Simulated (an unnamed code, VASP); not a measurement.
TiSi: VASP beside the unnamed code

```
Ti Si
1.0
     6.45181    0.00000    0.00000
     0.00000    3.62244    0.00000
     0.00000    0.00000    4.96380
Ti Si
4 4
Direct
  0.67313 0.25000 0.35598
  0.32687 0.75000 0.64402
  0.82687 0.75000 0.85598
  0.17313 0.25000 0.14402
  0.55302 0.25000 0.85219
  0.44698 0.75000 0.14781
  0.94698 0.75000 0.35219
  0.05302 0.25000 0.64781
```

Change from the starting cell: mode 10 (256.3 1/cm) frozen in, largest displacement -0.075 Å.

Alike in both runs: task single point; functional PBEsol; k mesh 6 × 12 × 8; occupations gaussian, width 0.15 eV; no spin polarisation.

```csv
,VASP,unnamed code
version,VASP 6.6.1,unnamed code
potentials or method,"VASP PAW PBE potentials, release 64 (Ti_sv, Si)","scalar-relativistic, plane waves, PAW"
plane-wave cutoff (eV),520,420
valence electrons in the cell,64,64
```

The unnamed code gave:

| Quantity | Value |
| --- | --- |
| gap on the k mesh at the Fermi level (eV) | none |
| pressure (GPa) | 0.5 |
| traceless stress, the component that is largest in VASP (GPa) | 0.78 |
| rms of the force components (eV/Å) | 0.395 |

**Question.** Estimate VASP's values.

**Answer.** gap on the k mesh at the Fermi level (eV): none; pressure (GPa): 0.7; traceless stress, the component that is largest in VASP (GPa): 0.78; rms of the force components (eV/Å): 0.395.

VASP's potentials were made for PBE, not for PBEsol. Atom by atom the forces differ by 0.002 eV/Å (rms over components). A gap of «none» marks a metal or a gap that the smearing closes. The functional is the same, so the differences come from potentials, cutoffs and numerics.

How long it took:

|  | VASP | unnamed code |
| --- | --- | --- |
| wall time | not given | 20 s |
| run on | 1 core | 2 threads |
| processor | virtual AMD Turin | Intel Xeon Platinum 8259CL (Skylake/Cascade Lake) |
| launch command | `mpirun -np 1 vasp_std > vasp.out` | `dft run input.yaml --threads 2 --pin off --max-ram 5120MiB --backend cpu --events-out ev --progress --plain --runs-dir out` |

Each run was timed once on a shared host, so it is rough. A run may also have computed things that aren't shown. The unnamed code was a development build.
